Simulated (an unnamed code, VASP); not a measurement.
## FeBrO: VASP beside the unnamed code

```xyz
6
Lattice="3.3910 0.0000 0.0000 0.0000 3.8534 0.0000 0.0000 0.0000 7.8610" Properties=species:S:1:pos:R:3 pbc="T T T"
Fe    1.6955    0.0000    0.7625
Fe    0.0000    1.9267    7.0985
Br    0.0000    0.0000    2.3976
Br    1.6955    1.9267    5.4634
O     0.0000    0.0000    7.2085
O     1.6955    1.9267    0.6525
```

Alike in both runs: task single point; functional PBE; k mesh 6 × 6 × 3; occupations fermi-dirac, width 0.1 eV; collinear spin; Hubbard terms Fe d U = 5.3 eV.

```csv
,VASP,unnamed code
version,VASP 6.6.1,unnamed code
potentials or method,"VASP PAW PBE potentials, release 64 (Fe, Br, O)","PAW, plane waves, scalar-relativistic"
plane-wave cutoff (eV),520,420
valence electrons in the cell,42,58
```

|  | VASP | unnamed code | unnamed code less VASP |
| --- | --- | --- | --- |
| pressure (GPa) | 11.3 | 14.8 | +3.54 |
| traceless stress, the component that is largest in VASP (GPa) | 3.09 | 2.09 | -0.998 |
| rms of the force components (eV/Å) | 1.072 | 1.132 | +0.0599 |
| net moment per atom (μB) | 1.67 | 1.67 | 0.000 |
| size of the moment on the site where the two differ most (μB) | 4.26 | 3.77 | -0.493 |

Site moments also hang on the region over which each program counts them. The programs project onto different local orbitals, so the same U acts differently, and such runs can settle in different states. Atom by atom the forces differ by 0.102 eV/Å (rms over components). VASP's potentials hold 42 valence electrons a cell and the unnamed code's 58, so a difference there can come from the potentials and not from the codes.

Cost of the runs:

- unnamed code: 20 s of wall time on 2 threads of an Arm Neoverse N1, started by `dft run input.yaml --threads 2 --pin off --max-ram 5120MiB --backend cpu --events-out ev --progress --plain --runs-dir out`.

Each run was timed once on a shared host, so it is rough. A run may also have computed things that aren't shown. The unnamed code was a development build. These times show the scale of the cost.
